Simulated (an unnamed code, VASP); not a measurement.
**NbC2 in VASP and in the unnamed code**

```
Nb C
1.0
    -2.27604    2.27604    2.86095
     2.27604   -2.27604    2.86095
     2.27604    2.27604   -2.86095
Nb C
2 4
Direct
  0.75000 0.75000 0.00000
  0.25000 0.25000 0.00000
  0.60749 0.10749 0.71498
  0.39251 0.89251 0.28502
  0.89251 0.60749 0.50000
  0.10749 0.39251 0.50000
```

Change from the starting cell: species swapped into the MnSn2 type (I4/mcm, No. 140).

Alike in both runs: functional PBE; k mesh 5 × 5 × 5; occupations gaussian, width 0.2 eV; no spin polarisation.

The unnamed code relaxed the structure, and its values are those at the end. VASP's run is a single point on that final structure, the one shown.

|  | VASP | unnamed code |
| --- | --- | --- |
| version | VASP 6.6.1 | unnamed code |
| potentials or method | VASP PAW PBE potentials, release 64 (Nb_sv, C_h) | scalar-relativistic, plane waves, PAW |
| plane-wave cutoff (eV) | 1300 | 420 |
| valence electrons in the cell | 42 | 42 |

```tsv
	VASP	unnamed code	unnamed code less VASP
gap on the k mesh at the Fermi level (eV)	none	none	-
pressure (GPa)	-0.1	0.2	+0.35
rms of the force components (eV/Å)	0.007	0.010	+0.0032
```

A gap of «none» marks a metal or a gap that the smearing closes.

The k mesh is coarse, so the values compare programs but aren't converged.

Cost of the runs:

|  | VASP | unnamed code |
| --- | --- | --- |
| wall time | not given | 15 s |
| run on | 1 core | 1 thread |
| processor | Intel Xeon Platinum 8375C (Ice Lake) | Intel Xeon 6975P-C (Granite Rapids) |
| launch command | `mpirun -np 1 vasp_std > vasp.out` | `dft run input.yaml --threads 1 --pin off --max-ram 2560MiB --backend cpu --events-out ev --progress --plain --runs-dir out` |

Each run was timed once on a host shared with other jobs, which can slow it. The unnamed code's time covers its whole relaxation, of 13 steps. The unnamed code was a development build.
